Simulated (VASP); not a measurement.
Wanted: the native input for a VASP 6.6.1 run.

```
Task                   : single point
Functional             : PBE
Potentials or basis    : VASP PAW PBE potentials, release 64 (Hf_pv, Pd, N)
Cutoff                 : 600 eV
k mesh                 : 3 × 3 × 3
Occupations            : gaussian, width 0.15 eV
Spin                   : no spin polarisation
Dipole correction      : no
Further INCAR settings : ALGO = Normal; EDIFF = 1e-06; NBANDS = 34
```

The structure of HfPd2N4 lies in POSCAR:

```
HfPd2N4
1.0
    4.7802422257      0.0000000000      0.0000000000
    0.0000000000      4.7802422257      0.0000000000
    0.0000000000      0.0000000000      4.6488436049
Hf Pd N
1 2 4
Direct
    0.0000000000      0.0000000000      0.0000000000
    0.0000000000      0.5000000000      0.5000000000
    0.5000000000      0.0000000000      0.5000000000
    0.2373512259      0.2373512259      0.2762502777
    0.7626487741      0.7626487741      0.2762502777
    0.2373512259      0.7626487741      0.7237497223
    0.7626487741      0.2373512259      0.7237497223
```

The cell was generated, and may not be a known phase.

These files were run (other wordings do the same):

INCAR

```
SYSTEM = HfPd2N4
PREC = Accurate
ENCUT = 600
EDIFF = 1E-6
ISMEAR = 0
SIGMA = 0.15
LREAL = .False.
LASPH = .True.
NELM = 120
ALGO = Normal
ISIF = 2
LWAVE = .False.
LCHARG = .False.
GGA = PE
NBANDS = 34
GGA_COMPAT = .False.
```

KPOINTS

```
regular mesh
0
Gamma
  3 3 3
  0 0 0
```

Potentials or basis: VASP PAW PBE potentials, release 64 (Hf_pv, Pd, N).

The run is started by

```console
$ cat potpaw_PBE.64/Hf_pv/POTCAR potpaw_PBE.64/Pd/POTCAR potpaw_PBE.64/N/POTCAR > POTCAR
$ mpirun -np 1 vasp_std > vasp.out
```

Results of the run:

The pressure is -0.4 GPa and the largest force is 0.063 eV/Å. The band gap on the k mesh is zero (bands 25 and 26 overlap by 0.27 eV).

Caveat: the k points lie up to 0.45 Å⁻¹ apart; spin-orbit coupling is left out, which moves the levels of the heavy elements.

Run time: 44 s on 1 thread of Intel Xeon 8259CL, with other jobs on the host, peak memory 0.26 GiB.
